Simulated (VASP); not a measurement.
# CdTe (Imm2) in VASP: settings compared, part 2 of 2

VASP 6.6.1. The steps go on from the part before.

**3. Single point, PBEsol (strain +0.0150 x Voigt [0, 0, 0, 1, 0, 0])**

INCAR reads:

```
PREC = Accurate ; ENCUT = 500
EDIFF = 1E-6 ; ISMEAR = 0
SIGMA = 0.05 ; LREAL = False
LASPH = True ; NELM = 120
ALGO = Normal ; ISIF = 2
LWAVE = False ; LCHARG = True
GGA = PS ; LELF = True
LVHAR = True ; NBANDS = 16
GGA_COMPAT = False
```

KPOINTS reads:

```
Automatic mesh
0
Gamma
  8 8 8
```

POSCAR reads:

```
CdTe
1.0
    0.0000000000      3.2690065635      3.2690065635
    3.2446715270      0.0243350365      3.2446715270
    3.2446715270      3.2446715270      0.0243350365
Cd Te
1 1
Direct
    0.0000000000      0.0000000000      0.0000000000
    0.7500000000      0.7500000000      0.7500000000
```

Potentials or basis: VASP PAW PBE potentials, release 64 (Cd, Te).

Started as:

```console
$ cat potpaw_PBE.64/Cd/POTCAR potpaw_PBE.64/Te/POTCAR > POTCAR
$ mpirun -np 1 vasp_std > vasp.out
```

OUTCAR:

```text
PREC = Accurate
   ENCUT = 500
   EDIFF = 1E-6
   ISMEAR = 0
   LREAL = False
   LASPH = True
   NELM = 120
   ISIF = 2
   GGA = PS

 ion  position               nearest neighbor table
   1  0.000  0.000  0.000-   2 2.80   2 2.80   2 2.82   2 2.82
   2  0.750  0.750  0.750-   1 2.80   1 2.80   1 2.82   1 2.82

  LATTYP: Found a body centered orthorhombic cell.
 ALAT       =     4.5542435403
 B/A-ratio  =     1.0151133502
 C/A-ratio  =     1.4249003148

  Lattice vectors:

 A1 = (  -3.2446715270,   3.2446715270,   0.0243350365)
 A2 = (  -3.2446715270,  -3.2446715270,  -0.0243350365)
 A3 = (   3.2446715270,   0.0243350365,   3.2446715270)

Analysis of symmetry for initial positions (statically):
=====================================================================
 Subroutine PRICEL returns:
 Original cell was already a primitive cell.

 Routine SETGRP: Setting up the symmetry group for a
 body centered orthorhombic supercell.

 Subroutine GETGRP returns: Found  4 space group operations
 (whereof  4 operations were pure point group operations)
 out of a pool of  8 trial point group operations.

The static configuration has the point symmetry C_2v.
[... 156 lines left out ...]
  ext. energy  EPLUGINS =         0.00000000
  ---------------------------------------------------
  free energy    TOTEN  =        -5.48762800 eV

  energy without entropy =       -5.48762800  energy(sigma->0) =       -5.48762800

 E-fermi :   2.4507     XC(G=0):  -8.7645

 val. band max:        2.2001150858   @ k =   0.0000   0.0000   0.0000
 cond. band min:       2.8286121934   @ k =   0.0000   0.0000   0.0000
 fundamental gap:      0.6284971076
 Fermi energy:         2.4507056739

 k-point     1 :       0.0000    0.0000    0.0000
  band No.  band energies     occupation
      1      -9.0148      2.00000
      2      -6.0729      2.00000
      3      -6.0659      2.00000
      4      -6.0591      2.00000
      5      -5.8037      2.00000
      6      -5.8036      2.00000
[... 433 lines left out ...]
      3      -5.9593      2.00000
      4      -5.8734      2.00000
      5      -5.7842      2.00000
      6      -5.6293      2.00000
[... 8 lines left out ...]
     15      12.4474      0.00000
     16      12.9900      0.00000

 [... further k-points ...]
[... 5 lines left out ...]
  --------------------------------------------------------------------------------------
  -------------------------------------------------------------------------------------
  Total        0.0744495      0.0756588      0.0756588     -0.0000000     -0.2429239      0.0000000
  in kB        1.7460419      1.7744029      1.7744029     -0.0000000     -5.6972213      0.0000000
  external PRESSURE =       1.7649492 kB  Pullay stress =       0.0000000 kB

 VOLUME and BASIS-vectors are now :
 -----------------------------------------------------------------------------
  energy-cutoff  :      500.00
  volume of cell :       68.32
      direct lattice vectors                 reciprocal lattice vectors
     0.000000000  3.269006564  3.269006564    -0.154098803  0.152951666  0.152951666
     3.244671527  0.024335037  3.244671527     0.154098803 -0.155263278  0.155263278
     3.244671527  3.244671527  0.024335037     0.154098803  0.155263278 -0.155263278

 POSITION                                       TOTAL-FORCE (eV/Angst)
 -----------------------------------------------------------------------------------
      0.00000      0.00000      0.00000        -0.088352      0.000000      0.000000
      4.86701      4.90351      4.90351         0.088352     -0.000000     -0.000000
 -----------------------------------------------------------------------------------
    total drift:                               -0.000090     -0.000000     -0.000000

  FREE ENERGIE OF THE ION-ELECTRON SYSTEM (eV)
  ---------------------------------------------------
  free  energy   TOTEN  =        -5.4876280036 eV

  energy  without entropy=       -5.4876280036  energy(sigma->0) =       -5.48762800
```

OSZICAR:

```text
N       E                     dE             d eps       ncg     rms          rms(c)
DAV:   1     0.988760682589E+02    0.98876E+02   -0.81495E+03  3048   0.948E+02
DAV:   2    -0.219128566033E+01   -0.10107E+03   -0.96142E+02  3680   0.233E+02
DAV:   3    -0.571045378715E+01   -0.35192E+01   -0.35141E+01  3696   0.455E+01
DAV:   4    -0.574297465332E+01   -0.32521E-01   -0.32519E-01  4632   0.383E+00
DAV:   5    -0.574304644106E+01   -0.71788E-04   -0.71788E-04  3840   0.171E-01    0.541E+00
DAV:   6    -0.550626660627E+01    0.23678E+00   -0.43514E-01  3704   0.828E+00    0.451E+00
DAV:   7    -0.548850539246E+01    0.17761E-01   -0.99559E-02  3704   0.208E+00    0.182E+00
DAV:   8    -0.548760454655E+01    0.90085E-03   -0.99136E-03  3336   0.113E+00    0.474E-01
DAV:   9    -0.548757896030E+01    0.25586E-04   -0.75391E-04  3656   0.296E-01    0.110E-01
DAV:  10    -0.548760703555E+01   -0.28075E-04   -0.10388E-04  3736   0.947E-02    0.537E-02
DAV:  11    -0.548762996251E+01   -0.22927E-04   -0.45435E-05  3544   0.397E-02    0.371E-02
DAV:  12    -0.548762815213E+01    0.18104E-05   -0.35975E-06  3656   0.131E-02    0.195E-02
DAV:  13    -0.548762800355E+01    0.14858E-06   -0.49269E-07  2680   0.346E-03
   1 F= -.54876280E+01 E0= -.54876280E+01  d E =-.682056E-15
```

stdout:

```text
POSCAR found type information on POSCAR CdTe
 POSCAR found :  2 types and       2 ions
 scaLAPACK will be used
 -----------------------------------------------------------------------------
|                                                                             |
|                                                                             |
|     You enforced a specific xc type in the INCAR file but a different       |
|     I HOPE YOU KNOW WHAT YOU ARE DOING!                                     |
|                                                                             |
 -----------------------------------------------------------------------------

 LDA part: xc-table for (Slater+PW92), standard interpolation
 POSCAR, INCAR and KPOINTS ok, starting setup
 FFT: planning ... GRIDC
 FFT: planning ... GRID_SOFT
 FFT: planning ... GRID
 WAVECAR not read
 entering main loop
```

Run time: 1.9 min. Hardware: 1 thread of AMD EPYC 9R45 (Zen 5), shared host; peak memory 0.23 GiB.

What came out:

```
Free energy            : -5.4876 eV
Pressure               : 0.2 GPa
Largest force          : 0.088 eV/Å
Band gap on the k mesh : 0.63 eV
```

Forces on the atoms (eV/Å):
```
Cd  -0.088  0.000  0.000
Te   0.088  0.000  0.000
```

Stress tensor (GPa, compression positive):
```
 0.17  0.00  0.00
 0.00  0.18 -0.57
 0.00 -0.57  0.18
```

Caveat: the cell differs from its parent crystal (strain +0.0150 x Voigt [0, 0, 0, 1, 0, 0]); the PAW data sets were made with another functional, which shifts forces and pressure a little; spin-orbit coupling is left out, which moves the levels of the heavy elements.

**4. Single point, PBEsol (strain +0.0050 x Voigt [0, 0, 0, 1, 0, 0])**

INCAR reads:

```
SYSTEM = CdTe
PREC = Accurate
ENCUT = 500
EDIFF = 1E-6
ISMEAR = 0
SIGMA = 0.05
LREAL = .False.
LASPH = .True.
NELM = 120
ALGO = Normal
ISIF = 2
LWAVE = .False.
LCHARG = .False.
GGA = PS
NBANDS = 16
GGA_COMPAT = .False.
```

KPOINTS reads:

```
Automatic mesh
0
Gamma
  8 8 8
  0 0 0
```

POSCAR reads:

```
CdTe
1.0
    0.0000000000      3.2527832058      3.2527832058
    3.2446715270      0.0081116788      3.2446715270
    3.2446715270      3.2446715270      0.0081116788
Cd Te
1 1
Direct
    0.0000000000      0.0000000000      0.0000000000
    0.7500000000      0.7500000000      0.7500000000
```

Started as:

```console
$ cat potpaw_PBE.64/Cd/POTCAR potpaw_PBE.64/Te/POTCAR > POTCAR
$ mpirun -np 1 vasp_std > vasp.out
```

It took 1.9 min on 1 thread of AMD EPYC 9R45 (Zen 5), shared host; peak memory 0.23 GiB.

It converged, with:

- Free energy: -5.4892 eV
- Pressure: 0.2 GPa
- Largest force: 0.029 eV/Å
- Band gap on the k mesh: 0.64 eV

Forces on the atoms (eV/Å):
```
Cd  -0.029  0.000  0.000
Te   0.029  0.000  0.000
```

Stress tensor (GPa, compression positive):
```
 0.16  0.00  0.00
 0.00  0.16 -0.19
 0.00 -0.19  0.16
```

Levels at points of the mesh, in eV from the valence-band top:
```tsv
k point	band 7	band 8	band 9	band 10	band 11	band 12
(0.00, 0.00, 0.00)	-0.02	-0.01	0.00	0.64	4.51	4.54
(0.50, 0.00, 0.00)	-4.46	-0.78	-0.78	1.73	5.12	5.15
(0.00, 0.50, 0.00)	-4.46	-0.79	-0.79	1.71	5.10	5.13
(0.50, 0.50, 0.00)	-4.34	-1.88	-1.88	2.49	2.59	8.69
(0.00, 0.50, 0.50)	-4.34	-1.90	-1.86	2.49	2.60	8.69
```

Caveat: the cell differs from its parent crystal (strain +0.0050 x Voigt [0, 0, 0, 1, 0, 0]); the PAW data sets were made with another functional, which shifts forces and pressure a little; spin-orbit coupling is left out, which moves the levels of the heavy elements.

**5. Single point, revPBE**

INCAR reads:

```
SYSTEM = CdTe
  PREC = Accurate
  ENCUT = 500
  EDIFF = 1E-6
  ISMEAR = 0
  SIGMA = 0.05
  LREAL = .FALSE.
  LASPH = .TRUE.
  NELM = 120
  ALGO = Normal
  ISIF = 2
  LWAVE = .FALSE.
  LCHARG = .FALSE.
  GGA = RE
  NBANDS = 16
  GGA_COMPAT = .FALSE.
```

KPOINTS reads:

```
regular mesh
0
G
  8 8 8
  0 0 0
```

POSCAR reads:

```
CdTe
1.0
    0.0000000000      3.2690065635      3.2690065635
    3.2446715270      0.0243350365      3.2446715270
    3.2446715270      3.2446715270      0.0243350365
Cd Te
1 1
Direct
    0.0000000000      0.0000000000      0.0000000000
    0.7500000000      0.7500000000      0.7500000000
```

Started as:

```console
$ cat potpaw_PBE.64/Cd/POTCAR potpaw_PBE.64/Te/POTCAR > POTCAR
$ mpirun -np 1 vasp_std > vasp.out
```

Run time: 96 s. Hardware: 1 thread of AMD EPYC 9R45 (Zen 5), shared host; peak memory 0.23 GiB.

The run converged. Its results:

```
Free energy            : -4.1884 eV
Pressure               : 3.7 GPa
Largest force          : 0.103 eV/Å
Band gap on the k mesh : 0.85 eV
```

Forces on the atoms (eV/Å):
```
Cd  -0.103  0.000  0.000
Te   0.103  0.000  0.000
```

Stress tensor (GPa, compression positive):
```
 3.74  0.00  0.00
 0.00  3.75 -0.61
 0.00 -0.61  3.75
```

Levels at points of the mesh, in eV from the valence-band top:
```
           k point  band 7  band 8  band 9  band 10  band 11  band 12
(0.00, 0.00, 0.00)   -0.05   -0.03    0.00     0.85     4.55     4.63
(0.50, 0.00, 0.00)   -4.38   -0.77   -0.76     1.91     5.20     5.28
(0.00, 0.50, 0.00)   -4.39   -0.82   -0.81     1.84     5.15     5.24
(0.50, 0.50, 0.00)   -4.28   -1.86   -1.86     2.71     2.72     8.87
(0.00, 0.50, 0.50)   -4.28   -1.91   -1.80     2.65     2.79     8.93
```

Caveat: the cell stands under pressure; the PAW data sets were made with another functional, which shifts forces and pressure a little; spin-orbit coupling is left out, which moves the levels of the heavy elements.

**6. The runs side by side**

| level | cell | gap on the mesh (eV) | pressure (GPa) | largest force (eV/Å) |
| --- | --- | --- | --- | --- |
| PBEsol | a = 4.646, b = 4.589, c = 4.589 Å, angles 59.2, 59.6, 59.6°, 2 atoms | 0.61 | 0.2 | 0.15 |
| PBEsol | a = 4.623, b = 4.589, c = 4.589 Å, angles 59.5, 59.8, 59.8°, 2 atoms | 0.63 | 0.2 | 0.09 |
| PBEsol | a = 4.600, b = 4.589, c = 4.589 Å, angles 59.8, 59.9, 59.9°, 2 atoms | 0.64 | 0.2 | 0.03 |
| revPBE | a = 4.623, b = 4.589, c = 4.589 Å, angles 59.5, 59.8, 59.8°, 2 atoms | 0.85 | 3.7 | 0.10 |

Alike in all rows: task single point; potentials or basis VASP PAW PBE potentials, release 64 (Cd, Te); no spin polarisation; k mesh 8 × 8 × 8; cutoff (eV) 500; smearing gaussian 0.05 eV.

Caveats: the PAW data sets were made with another functional, which shifts forces and pressure a little; spin-orbit coupling is left out, which moves the levels of the heavy elements; the cell stands under pressure (at least some runs).

Absolute energies hang on the potentials; compare differences alone.
